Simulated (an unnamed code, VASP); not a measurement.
CdSe in VASP and in the unnamed code

POSCAR

```
CdSe
1.0
    4.0591485659      0.0000000000      0.0000000000
   -2.0295742829      3.5153257758      0.0000000000
    0.0000000000      0.0000000000      6.7246621235
Cd Se
2 2
Direct
    0.0000000000      0.0000000000      0.0000000000
    0.0000000000      0.0000000000      0.5000000000
    0.3333333333      0.6666666667      0.2500000000
    0.6666666667      0.3333333333      0.7500000000
```

INCAR.step1

```
SYSTEM = CdSe
ALGO     = Normal         ! electronic algorithm
EDIFF    = 1E-4           ! SCF threshold, eV
ENCUT    = 520            ! plane-wave cutoff, eV
GGA      = PE             ! functional
ISMEAR   = -1             ! smearing method
LASPH    = .TRUE.         ! aspherical terms in the spheres
LCHARG   = .FALSE.        ! write CHGCAR
LREAL    = .FALSE.        ! projectors in reciprocal space
LWAVE    = .TRUE.         ! write WAVECAR
NBANDS   = 26             ! bands
NELM     = 80             ! most SCF steps
PREC     = Accurate       ! precision mode
SIGMA    = 0.02           ! smearing width, eV
```

INCAR.step2

```
SYSTEM = CdSe
ALGO     = Normal         ! electronic algorithm
EDIFF    = 1E-7           ! SCF threshold, eV
ENCUT    = 520            ! plane-wave cutoff, eV
ISIF     = 2              ! what is computed and relaxed
ISMEAR   = -1             ! smearing method
ISTART   = 1            
LASPH    = .TRUE.         ! aspherical terms in the spheres
LCHARG   = .TRUE.         ! write CHGCAR
LELF     = .TRUE.         ! ELF
LMIXTAU  = .TRUE.       
LREAL    = .FALSE.        ! projectors in reciprocal space
LVHAR    = .TRUE.       
LWAVE    = .FALSE.        ! write WAVECAR
METAGGA  = R2SCAN         ! meta-GGA
NBANDS   = 26             ! bands
NELM     = 80             ! most SCF steps
PREC     = Accurate       ! precision mode
SIGMA    = 0.02           ! smearing width, eV
```

The input KPOINTS:

```
k-points
0
G
  6 6 4
  0 0 0
```

Input for the unnamed code:

```yaml
crystal:
  lattice:
    - [4.0591485659, 0.0, 0.0]
    - [-2.0295742829, 3.5153257758, 0.0]
    - [0.0, 0.0, 6.7246621235]
  atoms:
    - { symbol: Cd, position: [0.0, 0.0, 0.0] }
    - { symbol: Cd, position: [0.0, 0.0, 0.5] }
    - { symbol: Se, position: [0.3333333333, 0.6666666667, 0.25] }
    - { symbol: Se, position: [0.6666666667, 0.3333333333, 0.75] }
kpoints:
  mp_grid: { grid: [6, 6, 4] }
hamiltonian:
  xc: r2scan
scf:
  occupations: { method: fermi_dirac, width: 0.02 }
  n_extra_bands: 5
output:
  forces: true
  stress: true
  eigenvalues: true
```

Alike in both runs: task single point; functional r2SCAN; k mesh 6 × 6 × 4; occupations fermi-dirac, width 0.02 eV; no spin polarisation.

|  | VASP | unnamed code |
| --- | --- | --- |
| version | VASP 6.6.1 | unnamed code |
| potentials or method | VASP PAW PBE potentials, release 64 (Cd, Se) | plane waves, PAW |
| plane-wave cutoff (eV) | 520 | 500 |
| valence electrons in the cell | 36 | 72 |

|  | VASP | unnamed code | unnamed code less VASP |
| --- | --- | --- | --- |
| pressure (GPa) | -1.6 | -1.9 | -0.32 |
| traceless stress, the component that is largest in VASP (GPa) | -0.11 | -0.10 | +0.010 |

VASP's potentials were made for PBE, not for r2SCAN. The functional is the same, so the differences come from potentials, cutoffs and numerics. VASP's potentials hold 36 valence electrons a cell and the unnamed code's 72, so a difference there can come from the potentials and not from the codes.

How long it took:

|  | VASP | unnamed code |
| --- | --- | --- |
| wall time | not given | 5 s |
| run on | 1 core | 2 threads |
| processor | AMD EPYC 9R14 (Zen 4) | Arm Neoverse V2 |
| launch command | `mpirun -np 1 vasp_std > vasp.out` | `dft run input.yaml --threads 2 --pin off --max-ram 2764MiB --backend cpu --events-out ev --progress --plain --runs-dir out` |

Each time is that of a single run on a host shared with other jobs, which can slow it. A time includes anything else that the run computed. The unnamed code was a development build.
